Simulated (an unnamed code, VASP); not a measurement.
**Two plane-wave programs on InGa3As2**

```
In Ga As
1.0
     4.67184    0.00000    0.00000
     0.00000    4.67184    0.00000
     0.00000    0.00000    6.88746
In Ga As
1 3 2
Direct
  0.50000 0.50000 0.00000
  0.00000 0.50000 0.50000
  0.50000 0.00000 0.50000
  0.00000 0.00000 0.50000
  0.50000 0.50000 0.27514
  0.50000 0.50000 0.72486
```

Alike in both runs: task relaxation of cell and atoms; functional PBE; k mesh 4 × 4 × 4; occupations gaussian, width 0.1 eV; no spin polarisation.

|  | VASP | unnamed code |
| --- | --- | --- |
| version | VASP 6.6.1 | unnamed code |
| potentials or method | VASP PAW PBE potentials, release 64 (In_d, Ga_d, As), cutoff 600 eV | scalar-relativistic, plane waves, PAW |
| valence electrons in the cell | 62 | 82 |

```csv
,VASP,unnamed code,unnamed code less VASP
"gap on the k mesh at the Fermi level, each at its own relaxed structure (eV)",none,none,-
relaxed volume (Å³/atom),35.88,34.25,-1.624
relaxed cell length with the largest relative difference (Å),8.186,7.957,-0.2291
```

A gap of «none» marks a metal or a gap that the smearing closes. VASP's potentials hold 62 valence electrons a cell and the unnamed code's 82, so a difference there can come from the potentials and not from the codes.

Noted on VASP's run: the volume moved by over 15 %.

Cost of the runs:

- unnamed code: 220 s of wall time on 1 thread of an Intel Xeon at 2.5 GHz (Skylake/Cascade Lake), started by `dft run input.yaml --threads 1 --pin off --max-ram 2560MiB --backend cpu --events-out ev --progress --plain --runs-dir out`.

Each run was timed once on a host shared with other jobs, which can slow it. The unnamed code's time covers its whole relaxation, of 9 steps. The unnamed code was a development build. These times show the scale of the cost.
